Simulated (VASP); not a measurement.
# Gd (P6_3/mmc) in VASP: a series of runs

The runs below take Gd through single point, with PBEsol.

Program: VASP 6.6.1. These are calculated values, not measurements. Logs are shortened: lines on timing, memory, paths and dates and some standing lists are left out, and cuts for length are marked.

## 1. The cell of the first run

It takes space group P6_3/mmc (No. 194, hexagonal). The conventional cell has a = 2.567 Å, b = 2.567 Å, c = 4.398 Å, α = 90.00°, β = 90.00°, γ = 120.00°. Gd (site symmetry -6m2) has 12 Gd at 2.57 to 2.65 Å within 3.4 Å.

## 2. Single point, PBEsol, collinear spin, ferromagnetic start

INCAR reads:

```
  PREC = Accurate
  ENCUT = 520
  EDIFF = 1E-7
  ISMEAR = -1
  SIGMA = 0.08
  LREAL = False
  LASPH = True
  NELM = 150
  ALGO = Normal
  ISIF = 2
  LWAVE = False
  LCHARG = False
  ISPIN = 2
  MAGMOM = 7 7
  LORBIT = 11
  LMAXMIX = 6
  GGA = PS
  NBANDS = 29
```

KPOINTS reads:

```
Automatic mesh
0
Gamma
  17 17 9
```

POSCAR reads:

```
Gd
1.0
    2.5669332559      0.0000000000      0.0000000000
   -1.2834666280      2.2230294095      0.0000000000
    0.0000000000      0.0000000000      4.3982276259
Gd
2
Direct
    0.3333333333      0.6666666667      0.2500000000
    0.6666666667      0.3333333333      0.7500000000
```

Potentials or basis: VASP PAW PBE potentials, release 64 (Gd).

The run is started by

```sh
$ cat potpaw_PBE.64/Gd/POTCAR > POTCAR
$ mpirun -np 1 vasp_std > vasp.out
```

OUTCAR:

```text
PREC = Accurate
   ENCUT = 520
   EDIFF = 1E-7
   ISMEAR = -1
   LREAL = False
   LASPH = True
   NELM = 150
   ISIF = 2
   ISPIN = 2
   LORBIT = 11
   GGA = PS

 ion  position               nearest neighbor table
   1  0.333  0.667  0.250-   2 2.65   2 2.65   2 2.65   2 2.65   2 2.65   2 2.65
   2  0.667  0.333  0.750-   1 2.65   1 2.65   1 2.65   1 2.65   1 2.65   1 2.65

  LATTYP: Found a hexagonal cell.
 ALAT       =     2.5669332559
 C/A-ratio  =     1.7134172132

  Lattice vectors:

 A1 = (   2.5669332559,   0.0000000000,   0.0000000000)
 A2 = (  -1.2834666280,   2.2230294095,   0.0000000000)
 A3 = (   0.0000000000,   0.0000000000,   4.3982276259)

Analysis of symmetry for initial positions (statically):
=====================================================================
 Subroutine PRICEL returns:
 Original cell was already a primitive cell.

 Routine SETGRP: Setting up the symmetry group for a
 hexagonal supercell.

 Subroutine GETGRP returns: Found 24 space group operations
 (whereof 12 operations were pure point group operations)
 out of a pool of 24 trial point group operations.

The static configuration has the point symmetry D_3d.
 The point group associated with its full space group is D_6h.

Analysis of symmetry for dynamics (positions and initial velocities):
=====================================================================
 Subroutine PRICEL returns:
 Original cell was already a primitive cell.

 Routine SETGRP: Setting up the symmetry group for a
 hexagonal supercell.

 Subroutine GETGRP returns: Found 24 space group operations
 (whereof 12 operations were pure point group operations)
 out of a pool of 24 trial point group operations.

The dynamic configuration has the point symmetry D_3d.
 The point group associated with its full space group is D_6h.

Analysis of structural, dynamic, and magnetic symmetry:
=====================================================================
 Subroutine PRICEL returns:
 Original cell was already a primitive cell.

 Routine SETGRP: Setting up the symmetry group for a
 hexagonal supercell.

 Subroutine GETGRP returns: Found 24 space group operations
 (whereof 12 operations were pure point group operations)
 out of a pool of 24 trial point group operations.

The overall configuration has the point symmetry D_3d.
 The point group associated with its full space group is D_6h.

 Subroutine INISYM returns: Found 24 space group operations
 (whereof 12 operations are pure point group operations),
[... 119 lines left out ...]
  Thomas-Fermi vector in A             =   2.897358
   LORBIT       =     11    0 simple, 1 ext, 2 COOP (PROOUT), +10 PAW based schemes
   GGA     = PS    functional components
   LHFCALC =     F    Hartree Fock is set to
   AEXX    =    0.0000 exact exchange contribution
   IVDW    =     0    specifies the selected vdW correction
   LEPSILON=     F    determine dielectric tensor
   LRPA    =     F    only Hartree local field effects (RPA)
 spin polarized calculation
  energy-cutoff  :      520.00
  volume of cell :       25.10
 maximum number of plane-waves:       689
 NGX is ok and might be reduce to    20

 number of electron      36.0000011 magnetization      12.8628967

 Free energy of the ion-electron system (eV)
  ---------------------------------------------------
  ext. energy  EPLUGINS =         0.00000000
  ---------------------------------------------------
  free energy    TOTEN  =       -16.05689386 eV

  energy without entropy =      -16.01598566  energy(sigma->0) =      -16.03643976

 E-fermi :   9.2966     XC(G=0): -15.5444

 val. band max:        9.2915641499   @ k =   0.3529   0.2353   0.2222
 cond. band min:       9.2995858880   @ k =   0.2941   0.2353   0.0000
 fundamental gap:      0.0080217381
 Fermi energy:         9.2966257928

 spin component 1

 k-point     1 :       0.0000    0.0000    0.0000
  band No.  band energies     occupation
      1     -37.0879      1.00000
      2     -35.2300      1.00000
      3     -17.5437      1.00000
      4      -9.7487      1.00000
      5      -9.7487      1.00000
      6      -9.4786      1.00000
[... 757 lines left out ...]
     28      12.8081      0.00000
     29      14.7770      0.00000

 [... further k-points ...]

 spin component 2

 k-point     1 :       0.0000    0.0000    0.0000
  band No.  band energies     occupation
      1     -34.5805      1.00000
      2     -32.4751      1.00000
      3     -16.0373      1.00000
      4      -7.4757      1.00000
      5      -7.4757      1.00000
      6      -7.1628      1.00000
[... 757 lines left out ...]
     28      14.6758      0.00000
     29      16.4875      0.00000

 [... further k-points ...]

------------------------ aborting loop because EDIFF is reached ----------------------------------------

  FORCE on cell =-STRESS in cart. coord.  units (eV):
  Direction    XX          YY          ZZ          XY          YZ          ZX
  --------------------------------------------------------------------------------------
  -------------------------------------------------------------------------------------
  Total       22.5593604     22.5593604     22.4156803     -0.0000000      0.0000000      0.0000000
  in kB     1440.1239653   1440.1239654   1430.9518459     -0.0000000      0.0000000      0.0000000
  external PRESSURE =    1437.0665922 kB  Pullay stress =       0.0000000 kB

 VOLUME and BASIS-vectors are now :
 -----------------------------------------------------------------------------
  energy-cutoff  :      520.00
  volume of cell :       25.10
      direct lattice vectors                 reciprocal lattice vectors
     2.566933256  0.000000000  0.000000000     0.389569927  0.224918302  0.000000000
    -1.283466628  2.223029410  0.000000000     0.000000000  0.449836604  0.000000000
     0.000000000  0.000000000  4.398227626     0.000000000  0.000000000  0.227364312

 POSITION                                       TOTAL-FORCE (eV/Angst)
 -----------------------------------------------------------------------------------
     -0.00000      1.48202      1.09956        -0.000000     -0.000000      0.000000
      1.28347      0.74101      3.29867         0.000000      0.000000      0.000000
 -----------------------------------------------------------------------------------
    total drift:                               -0.000000      0.000000     -0.000000

  FREE ENERGIE OF THE ION-ELECTRON SYSTEM (eV)
  ---------------------------------------------------
  free  energy   TOTEN  =       -16.0568938616 eV

  energy  without entropy=      -16.0159856582  energy(sigma->0) =      -16.03643976

 total charge

# of ion       s       p       d       f       tot
--------------------------------------------------
    1        2.085   5.516   1.530   7.328  16.459
    2        2.085   5.516   1.530   7.328  16.459
--------------------------------------------------
tot          4.169  11.032   3.061  14.656  32.919

 magnetization (x)

# of ion       s       p       d       f       tot
--------------------------------------------------
    1        0.028  -0.040   0.059   6.229   6.276
    2        0.028  -0.040   0.059   6.229   6.276
--------------------------------------------------
tot          0.056  -0.080   0.118  12.458  12.552
```

stdout:

```text
POSCAR found type information on POSCAR Gd
 POSCAR found :  1 types and       2 ions
 scaLAPACK will be used
 -----------------------------------------------------------------------------
|                                                                             |
|                                                                             |
|     You enforced a specific xc type in the INCAR file but a different       |
|     I HOPE YOU KNOW WHAT YOU ARE DOING!                                     |
|                                                                             |
 -----------------------------------------------------------------------------

 LDA part: xc-table for (Slater+PW92), standard interpolation
 POSCAR, INCAR and KPOINTS ok, starting setup
 FFT: planning ... GRIDC
 FFT: planning ... GRID_SOFT
 FFT: planning ... GRID
 WAVECAR not read
 entering main loop
```

It took 7.1 min on 1 thread of Intel Xeon 8481C, shared host; peak memory 0.31 GiB.

What came out:

| Property | Result |
| --- | --- |
| Free energy | -16.0569 eV |
| Pressure | 143.7 GPa |
| Net moment | 12.86 μB per cell |
| Site moments | Gd +6.28 μB |
| Valence electrons inside the program's atomic spheres | Gd 16.46 |

Levels at points of the mesh, in eV from the Fermi level:
Spin up:
| k point | band 20 | band 21 | band 22 | band 23 | band 24 | band 25 | band 26 | band 27 | band 28 | band 29 |
| --- | --- | --- | --- | --- | --- | --- | --- | --- | --- | --- |
| (0.00, 0.00, 0.00) | -2.67 | -2.67 | -2.36 | -2.34 | -2.22 | 0.84 | 2.01 | 2.01 | 3.59 | 3.59 |
Spin down:
```csv
k point,band 10,band 11,band 12,band 13,band 14,band 15
"(0.00, 0.00, 0.00)",-1.12,-0.61,0.11,0.38,1.05,1.05
```

Caveat: the cell stands under pressure; the PAW data sets were made with another functional, which shifts forces and pressure a little; spin-orbit coupling is left out, which moves the levels of the heavy elements; semilocal functionals describe open f shells poorly, which spoils levels, moments and volumes. The state reached can hang on the start; a lower one may exist.

## 3. Single point, PBEsol, collinear spin, ferromagnetic start

INCAR reads:

```
PREC     = Accurate       # precision mode
ENCUT    = 520            # plane-wave cutoff, eV
EDIFF    = 1E-6           # SCF threshold, eV
ISMEAR   = -1             # smearing method
SIGMA    = 0.08           # smearing width, eV
LREAL    = False          # projectors in reciprocal space
LASPH    = True           # aspherical terms in the spheres
NELM     = 150            # most SCF steps
ALGO     = Normal         # electronic algorithm
ISIF     = 2              # what is computed and relaxed
LWAVE    = False          # write WAVECAR
LCHARG   = False          # write CHGCAR
ISPIN    = 2              # spin polarisation
MAGMOM   = 7 7            # initial moments
LORBIT   = 11             # projections on sites
LMAXMIX  = 6              # l up to which the mixer works
GGA      = PS             # functional
NBANDS   = 29             # bands
```

KPOINTS is that of step 2.

POSCAR reads:

```
Gd
1.0
    2.5674702778      0.0000000000      0.0000000000
   -1.2837351389      2.2234944841      0.0000000000
    0.0000000000      0.0000000000      4.3992213333
Gd
2
Direct
    0.3333333333      0.6666666667      0.2500000000
    0.6666666667      0.3333333333      0.7500000000
```

Potentials or basis: VASP PAW PBE potentials, release 64 (Gd).

The run is started by

```sh
$ cat potpaw_PBE.64/Gd/POTCAR > POTCAR
$ mpirun -np 1 vasp_std > vasp.out
```

Wall time 6.4 min (1 thread of Intel Xeon 8481C, shared host); peak memory 0.31 GiB.

The run converged. Its results:

| Item | Value |
| --- | --- |
| Free energy | -16.0714 eV |
| Pressure | 143.3 GPa |
| Net moment | 12.86 μB per cell |
| Site moments | Gd +6.28 μB |
| Valence electrons inside the program's atomic spheres | Gd 16.46 |

Stress tensor (GPa, compression positive):
```
143.64   0.00   0.00
  0.00 143.64   0.00
  0.00   0.00 142.68
```

Levels at points of the mesh, in eV from the Fermi level:
Spin up:
```tsv
k point	band 22	band 23	band 24	band 25	band 26	band 27
(0.00, 0.00, 0.00)	-2.36	-2.34	-2.22	0.84	2.01	2.01
```
Spin down:
| k point | band 9 | band 10 | band 11 | band 12 | band 13 | band 14 | band 15 | band 16 |
| --- | --- | --- | --- | --- | --- | --- | --- | --- |
| (0.00, 0.00, 0.00) | -2.64 | -1.12 | -0.61 | 0.11 | 0.39 | 1.05 | 1.05 | 1.40 |

Caveat: the cell stands under pressure; the PAW data sets were made with another functional, which shifts forces and pressure a little; spin-orbit coupling is left out, which moves the levels of the heavy elements; semilocal functionals describe open f shells poorly, which spoils levels, moments and volumes.
